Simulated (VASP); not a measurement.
# Be3CdO4 (P6/mmm) in VASP: further runs

Be3CdO4 is run at these levels: PBE; tasks: single point, relaxation of cell and atoms.

Everything below comes from runs of VASP 6.6.1. Logs are shortened: lines on timing, memory, paths and dates and some standing lists are left out, and cuts for length are marked.

### Step 1. The cell of the first run

Symmetry: P6/mmm, No. 191, hexagonal system. The conventional cell has a = 4.334 Å, b = 4.334 Å, c = 5.181 Å, α = 90.00°, β = 90.00°, γ = 120.00°. Within 2.2 Å of Be (site symmetry mmm) lie 4 O at 1.68 Å and 4 Be at 2.17 Å. Cd (site symmetry 6/mmm) has 12 O at 2.90 Å and 12 Be at 3.38 Å within 3.8 Å. Within 2.3 Å of O (site symmetry 3m) lie 3 Be at 1.68 Å and 1 O at 2.25 Å.

The cell was generated, and may not be a known phase.

### Step 2. Single point, PBE

Input file INCAR:

```
SYSTEM = Be3CdO4
PREC = Accurate ; ENCUT = 600
EDIFF = 1E-6 ; ISMEAR = 0
SIGMA = 0.15 ; LREAL = .FALSE.
LASPH = .TRUE. ; NELM = 120
ALGO = Normal ; ISIF = 2
LWAVE = .FALSE. ; LCHARG = .TRUE.
GGA = PE ; LELF = .TRUE.
LVHAR = .TRUE. ; NBANDS = 31
GGA_COMPAT = .FALSE.
```

Input file KPOINTS:

```
Automatic mesh
0
G
  3 3 2
  0 0 0
```

Input file POSCAR:

```
Be3CdO4
1.0
    4.3342679820      0.0000000000      0.0000000000
   -2.1671339910      3.7535861792      0.0000000000
    0.0000000000      0.0000000000      5.1809894535
Be Cd O
3 1 4
Direct
    0.5000000000      0.0000000000      0.5000000000
    0.0000000000      0.5000000000      0.5000000000
    0.5000000000      0.5000000000      0.5000000000
    0.0000000000      0.0000000000      0.0000000000
    0.3333333333      0.6666666667      0.7174305868
    0.6666666667      0.3333333333      0.7174305868
    0.6666666667      0.3333333333      0.2825694132
    0.3333333333      0.6666666667      0.2825694132
```

Potentials or basis: VASP PAW PBE potentials, release 64 (Be, Cd, O).

Started as:

```bash
> cat potpaw_PBE.64/Be/POTCAR potpaw_PBE.64/Cd/POTCAR potpaw_PBE.64/O/POTCAR > POTCAR
> mpirun -np 1 vasp_std > vasp.out
```

OUTCAR:

```text
SYSTEM = Be3CdO4
   PREC = Accurate
   ENCUT = 600
   EDIFF = 1E-6
   ISMEAR = 0
   LREAL = .FALSE.
   LASPH = .TRUE.
   NELM = 120
   ISIF = 2
   GGA = PE

 ion  position               nearest neighbor table
   1  0.500  0.000  0.500-   5 1.68   6 1.68   7 1.68   8 1.68   2 2.17   3 2.17   3 2.17   2 2.17

   2  0.000  0.500  0.500-   5 1.68   6 1.68   7 1.68   8 1.68   1 2.17   1 2.17   3 2.17   3 2.17

   3  0.500  0.500  0.500-   5 1.68   6 1.68   7 1.68   8 1.68   1 2.17   1 2.17   2 2.17   2 2.17

   4  0.000  0.000  0.000-
   5  0.333  0.667  0.717-   1 1.68   2 1.68   3 1.68
   6  0.667  0.333  0.717-   1 1.68   2 1.68   3 1.68
   7  0.667  0.333  0.283-   1 1.68   2 1.68   3 1.68
   8  0.333  0.667  0.283-   1 1.68   2 1.68   3 1.68

  LATTYP: Found a hexagonal cell.
 ALAT       =     4.3342679820
 C/A-ratio  =     1.1953551269

  Lattice vectors:

 A1 = (   4.3342679820,   0.0000000000,   0.0000000000)
 A2 = (  -2.1671339910,   3.7535861792,   0.0000000000)
 A3 = (   0.0000000000,   0.0000000000,   5.1809894535)

Analysis of symmetry for initial positions (statically):
=====================================================================
 Subroutine PRICEL returns:
 Original cell was already a primitive cell.

 Routine SETGRP: Setting up the symmetry group for a
 hexagonal supercell.

 Subroutine GETGRP returns: Found 24 space group operations
 (whereof 24 operations were pure point group operations)
 out of a pool of 24 trial point group operations.

The static configuration has the point symmetry D_6h.

Analysis of symmetry for dynamics (positions and initial velocities):
=====================================================================
 Subroutine PRICEL returns:
 Original cell was already a primitive cell.

 Routine SETGRP: Setting up the symmetry group for a
 hexagonal supercell.

 Subroutine GETGRP returns: Found 24 space group operations
 (whereof 24 operations were pure point group operations)
 out of a pool of 24 trial point group operations.

The dynamic configuration has the point symmetry D_6h.

 Subroutine INISYM returns: Found 24 space group operations
 (whereof 24 operations are pure point group operations),
 and found     1 'primitive' translations

----------------------------------------------------------------------------------------

                                     Primitive cell

  volume of cell :      84.2898

  direct lattice vectors                    reciprocal lattice vectors
     4.334267982  0.000000000  0.000000000     0.230719467  0.133205947  0.000000000
    -2.167133991  3.753586179  0.000000000     0.000000000  0.266411893  0.000000000
     0.000000000  0.000000000  5.180989453     0.000000000  0.000000000  0.193013325

  length of vectors
     4.334267982  4.334267982  5.180989453     0.266411893  0.266411893  0.193013325

  position of ions in fractional coordinates (direct lattice)
     0.500000000  0.000000000  0.500000000
     0.000000000  0.500000000  0.500000000
     0.500000000  0.500000000  0.500000000
     0.000000000  0.000000000  0.000000000
     0.333333333  0.666666667  0.717430587
     0.666666667  0.333333333  0.717430587
     0.666666667  0.333333333  0.282569413
     0.333333333  0.666666667  0.282569413

  ion indices of the primitive-cell ions
   primitive index   ion index
                 1           1
                 2           2
                 3           3
                 4           4
                 5           5
                 6           6
                 7           7
                 8           8

----------------------------------------------------------------------------------------

 KPOINTS: Automatic mesh

Automatic generation of k-mesh.
 Grid dimensions read from file:
 generate k-points for:    3    3    2

 Generating k-lattice:

  Cartesian coordinates                     Fractional coordinates (reciprocal lattice)
     0.076906489  0.044401982  0.000000000     0.333333333  0.000000000  0.000000000
     0.000000000  0.088803964  0.000000000     0.000000000  0.333333333  0.000000000
     0.000000000  0.000000000  0.096506662     0.000000000  0.000000000  0.500000000

  Length of vectors
     0.088803964  0.088803964  0.096506662

  Shift w.r.t. Gamma in fractional coordinates (k-lattice)
     0.000000000  0.000000000  0.000000000

 Subroutine IBZKPT returns following result:
 ===========================================

 Found      6 irreducible k-points:

 Following reciprocal coordinates:
            Coordinates               Weight
  0.000000  0.000000  0.000000      1.000000
  0.333333  0.000000  0.000000      6.000000
  0.333333  0.333333  0.000000      2.000000
  0.000000  0.000000  0.500000      1.000000
  0.333333  0.000000  0.500000      6.000000
  0.333333  0.333333  0.500000      2.000000
   k-points           NKPTS =      6   k-points in BZ     NKDIM =      6   number of bands    NBANDS=     31
   number of dos      NEDOS =    301   number of ions     NIONS =      8
   total plane-waves  NPLWV =  54432
   dimension x,y,z NGX =    36 NGY =   36 NGZ =   42
   dimension x,y,z NGXF=    72 NGYF=   72 NGZF=   84
   ions per type =               3   1   4
   NGX,Y,Z   is equivalent  to a cutoff of  13.81, 13.81, 13.48 a.u.
   NGXF,Y,Z  is equivalent  to a cutoff of  27.62, 27.62, 26.95 a.u.
 SYSTEM =  Be3CdO4
   PREC   = accura    normal or accurate (medium, high low for compatibility)
   ISTART =      0    job   : 0-new  1-cont  2-samecut
   ICHARG =      2    charge: 1-file 2-atom 10-const
   ISPIN  =      1    spin polarized calculation?
   LNONCOLLINEAR =      F non collinear calculations
   LSORBIT =      F    spin-orbit coupling
   LASPH  =      T    aspherical Exc in radial PAW
   ENCUT  =  600.0 eV  44.10 Ry    6.64 a.u.   8.66  8.66 10.35*2*pi/ulx,y,z
   NELM   =    120;   NELMIN=  2; NELMDL= -5     # of ELM steps
   EDIFF  = 0.1E-05   stopping-criterion for ELM
   LREAL  =      F    real-space projection
   EDIFFG = 0.1E-04   stopping-criterion for IOM
   NSW    =      0    number of steps for IOM
   IBRION =     -1    ionic relax: 0-MD 1-quasi-New 2-CG
   NFREE  =      0    steps in history (QN), initial steepest desc. (CG)
   ISIF   =      2    stress and relaxation
   ISYM   =      2    0-nonsym 1-usesym 2-fastsym
   POTIM  = 0.5000    time-step for ionic-motion
   TEBEG  =    0.0;   TEEND  =   0.0 temperature during run
   PSTRESS=    0.0 pullay stress
   NELECT =      42.0000    total number of electrons
   NUPDOWN=      -1.0000    fix difference up-down
   EMIN   =  10.00;   EMAX   =-10.00  energy-range for DOS
   EFERMI =   0.00;   METHOD = LEGACY
   ISMEAR =     0;   SIGMA  =   0.15  broadening in eV -4-tet -1-fermi 0-gaus
   EFERMI_NEDOS =   21; number of points for ismear=-14 and -15
   IALGO  =     38    algorithm
   IMIX   =      4    mixing-type and parameters
     AMIX     =   0.40;   BMIX     =  1.00
     AMIX_MAG =   1.60;   BMIX_MAG =  1.00
  volume/ion in A,a.u.               =      10.54        71.10
  Fermi-wavevector in a.u.,A,eV,Ry     =   1.297875  2.452629 22.918747  1.684480
  Thomas-Fermi vector in A             =   2.429240
   LORBIT       =      0    0 simple, 1 ext, 2 COOP (PROOUT), +10 PAW based schemes
   GGA     = PE    functional components
   LHFCALC =     F    Hartree Fock is set to
   AEXX    =    0.0000 exact exchange contribution
   IVDW    =     0    specifies the selected vdW correction
   LEPSILON=     F    determine dielectric tensor
   LRPA    =     F    only Hartree local field effects (RPA)
 non-spin polarized calculation
 Gauss-broadening in eV      SIGMA  =   0.15
  energy-cutoff  :      600.00
  volume of cell :       84.29
 maximum number of plane-waves:      2823
 NGX is ok and might be reduce to    36

 number of electron      41.9999990 magnetization

 Free energy of the ion-electron system (eV)
  ---------------------------------------------------
  ext. energy  EPLUGINS =         0.00000000
  ---------------------------------------------------
  free energy    TOTEN  =       -42.22881376 eV

  energy without entropy =      -42.21847288  energy(sigma->0) =      -42.22364332

 E-fermi :   2.6732     XC(G=0): -10.2118

 val. band max:        2.4912946408   @ k =   0.3333   0.0000   0.0000
 cond. band min:       2.7414700283   @ k =   0.0000   0.0000   0.0000
 fundamental gap:      0.2501753875
 Fermi energy:         2.6731969613

 k-point     1 :       0.0000    0.0000    0.0000
  band No.  band energies     occupation
      1     -16.6944      2.00000
      2     -15.4430      2.00000
      3     -15.1449      2.00000
      4     -13.2983      2.00000
      5      -5.9473      2.00000
      6      -5.8035      2.00000
[... 23 lines left out ...]
     30      14.3658      0.00000
     31      15.3861      0.00000

 k-point     2 :       0.3333    0.0000    0.0000
  band No.  band energies     occupation
      1     -16.4304      2.00000
      2     -15.7194      2.00000
      3     -14.8068      2.00000
      4     -13.7465      2.00000
      5      -5.9140      2.00000
      6      -5.8474      2.00000
[... 23 lines left out ...]
     30      14.0116      0.00000
     31      14.7492      0.00000

 k-point     3 :       0.3333    0.3333    0.0000
  band No.  band energies     occupation
      1     -16.0764      2.00000
      2     -16.0764      2.00000
      3     -14.3043      2.00000
      4     -14.3043      2.00000
      5      -5.9148      2.00000
      6      -5.7851      2.00000
[... 23 lines left out ...]
     30      13.4356      0.00000
     31      16.0554      0.00000

 k-point     4 :       0.0000    0.0000    0.5000
  band No.  band energies     occupation
      1     -16.5818      2.00000
      2     -15.3888      2.00000
      3     -15.3211      2.00000
      4     -13.4016      2.00000
      5      -5.8865      2.00000
      6      -5.8308      2.00000
[... 23 lines left out ...]
     30      15.3886      0.00000
     31      15.3886      0.00000

 k-point     5 :       0.3333    0.0000    0.5000
  band No.  band energies     occupation
      1     -16.3388      2.00000
      2     -15.6515      2.00000
      3     -14.9550      2.00000
      4     -13.8709      2.00000
      5      -5.8879      2.00000
      6      -5.8577      2.00000
[... 23 lines left out ...]
     30      14.4734      0.00000
     31      14.6949      0.00000

 k-point     6 :       0.3333    0.3333    0.5000
  band No.  band energies     occupation
      1     -15.9999      2.00000
      2     -15.9999      2.00000
      3     -14.4351      2.00000
      4     -14.4351      2.00000
      5      -5.8425      2.00000
      6      -5.8330      2.00000
[... 23 lines left out ...]
     30      12.8159      0.00000
     31      14.8181      0.00000

------------------------ aborting loop because EDIFF is reached ----------------------------------------

  FORCE on cell =-STRESS in cart. coord.  units (eV):
  Direction    XX          YY          ZZ          XY          YZ          ZX
  --------------------------------------------------------------------------------------
  -------------------------------------------------------------------------------------
  Total        0.1131509      0.1131509      0.2117072      0.0000000      0.0000000      0.0000000
  in kB        2.1507686      2.1507686      4.0241234      0.0000000      0.0000000      0.0000000
  external PRESSURE =       2.7752202 kB  Pullay stress =       0.0000000 kB

 VOLUME and BASIS-vectors are now :
 -----------------------------------------------------------------------------
  energy-cutoff  :      600.00
  volume of cell :       84.29
      direct lattice vectors                 reciprocal lattice vectors
     4.334267982  0.000000000  0.000000000     0.230719467  0.133205947  0.000000000
    -2.167133991  3.753586179  0.000000000     0.000000000  0.266411893  0.000000000
     0.000000000  0.000000000  5.180989453     0.000000000  0.000000000  0.193013325

 POSITION                                       TOTAL-FORCE (eV/Angst)
 -----------------------------------------------------------------------------------
      2.16713      0.00000      2.59049         0.000000      0.000000      0.000000
     -1.08357      1.87679      2.59049         0.000000      0.000000      0.000000
      1.08357      1.87679      2.59049         0.000000      0.000000      0.000000
      0.00000      0.00000      0.00000         0.000000      0.000000      0.000000
     -0.00000      2.50239      3.71700         0.000000      0.000000      0.054016
      2.16713      1.25120      3.71700        -0.000000     -0.000000      0.054016
      2.16713      1.25120      1.46399        -0.000000     -0.000000     -0.054016
     -0.00000      2.50239      1.46399        -0.000000      0.000000     -0.054016
 -----------------------------------------------------------------------------------
    total drift:                                0.000000      0.000000     -0.000000

  FREE ENERGIE OF THE ION-ELECTRON SYSTEM (eV)
  ---------------------------------------------------
  free  energy   TOTEN  =       -42.2288137630 eV

  energy  without entropy=      -42.2184728763  energy(sigma->0) =      -42.22364332
```

It took 44 s on 1 thread of Intel Xeon 8481C, shared host; peak memory 0.22 GiB.

Results:

```yaml
Free_energy: -42.2288 eV
Pressure: 0.3 GPa
Largest_force: 0.054 eV/Å
Band_gap_on_the_k_mesh: 0.25 eV (least direct gap 0.82 eV)
```

Forces in eV/Å, atoms in the order of the input:
```
Be   0.000  0.000  0.000
Be   0.000  0.000  0.000
Be   0.000  0.000  0.000
Cd   0.000  0.000  0.000
O    0.000  0.000  0.054
O    0.000  0.000  0.054
O    0.000  0.000 -0.054
O    0.000  0.000 -0.054
```

Caveat: the k points lie up to 0.61 Å⁻¹ apart; semilocal functionals underestimate gaps, and a narrow one can read as zero. A k mesh can miss the band edges.

### Step 3. Relaxation of cell and atoms, PBE

This run uses another cell than the first one, of 12.33 Å³/atom.

Input file INCAR:

```
  PREC = Accurate
  ENCUT = 600
  EDIFF = 1E-7
  ISMEAR = 0
  SIGMA = 0.15
  LREAL = F
  LASPH = T
  NELM = 120
  ALGO = Normal
  ISIF = 3
  LWAVE = F
  LCHARG = F
  GGA = PE
  IBRION = 2
  NSW = 36
  EDIFFG = -0.08
  GGA_COMPAT = F
  NELMIN = 4
```

Input file KPOINTS:

```
Automatic mesh
0
Gamma
  3 3 3
```

Input file POSCAR:

```
Be3CdO4
1.0
    4.7149463300      0.0000000000      0.0000000000
   -2.3574731700      4.0832633000      0.0000000000
    0.0000000000      0.0000000000      5.1241843300
Be Cd O
3 1 4
Direct
    0.5000000000      0.0000000000      0.0000000000
    0.0000000000      0.5000000000      0.0000000000
    0.5000000000      0.5000000000      0.0000000000
    0.0000000000      0.0000000000      0.0000000000
    0.5000000000      0.0000000000      0.5000000000
    0.0000000000      0.5000000000      0.5000000000
    0.5000000000      0.5000000000      0.5000000000
    0.0000000000      0.0000000000      0.5000000000
```

Potentials or basis: VASP PAW PBE potentials, release 64 (Be, Cd, O).

Started as:

```bash
> cat potpaw_PBE.64/Be/POTCAR potpaw_PBE.64/Cd/POTCAR potpaw_PBE.64/O/POTCAR > POTCAR
> mpirun -np 1 vasp_std > vasp.out
```

Run time: 9.4 min. Hardware: 1 thread of Intel Xeon (Emerald Rapids), shared host; peak memory 0.27 GiB.

Results (log left out):

| Property | Result |
| --- | --- |
| Free energy | -35.5241 eV |
| Relaxed volume | 14.13 Å³/atom |
| Relaxed cell | a = 6.296 Å, b = 6.296 Å, c = 3.294 Å, α = 90.00°, β = 90.00°, γ = 120.00° |
| Space group after relaxing (to 0.1 Å) | P6/mmm (No. 191) |
| Pressure after relaxing | 0.5 GPa |
| Band gap on the k mesh | 0.81 eV (least direct gap 1.63 eV) |

Final structure:
```cif
data_structure
_symmetry_space_group_name_H-M 'P 1'
_symmetry_Int_Tables_number 1
_cell_length_a 6.2959
_cell_length_b 6.2959
_cell_length_c 3.2937
_cell_angle_alpha 90.000
_cell_angle_beta 90.000
_cell_angle_gamma 120.000
_cell_volume 113.07
loop_
_atom_site_label
_atom_site_type_symbol
_atom_site_fract_x
_atom_site_fract_y
_atom_site_fract_z
_atom_site_occupancy
Be1 Be 0.50000 0.00000 0.00000 1
Be2 Be 0.00000 0.50000 0.00000 1
Be3 Be 0.50000 0.50000 0.00000 1
Cd1 Cd 0.00000 0.00000 0.00000 1
O1 O 0.50000 0.00000 0.50000 1
O2 O 0.00000 0.50000 0.50000 1
O3 O 0.50000 0.50000 0.50000 1
O4 O 0.00000 0.00000 0.50000 1
```

Levels at points of the mesh, in eV from the valence-band top:
```
           k point  band 19  band 20  band 21  band 22  band 23  band 24
(0.00, 0.00, 0.00)    -1.23    -0.83    -0.83     0.81     4.96     4.96
```

Caveat: the k points lie up to 0.64 Å⁻¹ apart in the final cell; a cell axis changed by over 15 % at a fixed basis, so the end point is rough.
